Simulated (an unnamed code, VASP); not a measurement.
One calculation of Co, two programs

```
Co
1.0
     2.53950    0.00000    0.00000
     0.00000    2.53950    0.00000
     0.00000    0.00000   25.77420
Co
7
Cartesian
  1.2698 1.2698 7.5000
  0.0000 0.0000 9.2957
  1.2698 1.2698 11.0914
  0.0000 0.0000 12.8871
  1.2698 1.2698 14.6828
  0.0000 0.0000 16.4785
  1.2698 1.2698 18.2742
```

Alike in both runs: task single point; functional PBE; k mesh 10 × 10 × 1; occupations fermi-dirac, width 0.05 eV; collinear spin.

|  | VASP | unnamed code |
| --- | --- | --- |
| version | VASP 6.6.1 | unnamed code |
| potentials or method | VASP PAW PBE potentials, release 64 (Co) | unnamed-code PAW |
| plane-wave cutoff (eV) | 520 | 420 |
| valence electrons in the cell | 63 | 119 |

The unnamed code gave:

| Property | Result |
| --- | --- |
| gap on the k mesh at the Fermi level (eV) | none |
| rms of the force components (eV/Å) | 0.250 |
| net moment per atom (μB) | 1.77 |
| size of the moment on the site where the two differ most (μB) | 1.79 |
| work function, face that differs most (eV) | 4.59 |

Which values does VASP return?

gap on the k mesh at the Fermi level (eV): none; rms of the force components (eV/Å): 0.253; net moment per atom (μB): 1.76; size of the moment on the site where the two differ most (μB): 1.74; work function, face that differs most (eV): 4.56.

Site moments also hang on the region over which each program counts them. Atom by atom the forces differ by 0.004 eV/Å (rms over components). A gap of «none» marks a metal or a gap that the smearing closes. With one functional, cell and mesh, what is left measures potentials, basis and numerics. VASP's potentials hold 63 valence electrons a cell and the unnamed code's 119, so a difference there can come from the potentials and not from the codes.

Run times:

|  | VASP | unnamed code |
| --- | --- | --- |
| wall time | not given | 14 s |
| run on | 1 core | 4 threads |
| processor | Intel Xeon 6975P-C (Granite Rapids) | Intel Xeon Platinum 8488C (Sapphire Rapids) |
| launch command | `mpirun -np 1 vasp_std > vasp.out` | `dft run input.yaml --threads 4 --pin off --max-ram 11264MiB --backend cpu --events-out ev --progress --plain --runs-dir out` |

Each run was timed once on a shared host, so it is rough. A time includes anything else that the run computed. The unnamed code was a development build. These times show the scale of the cost.
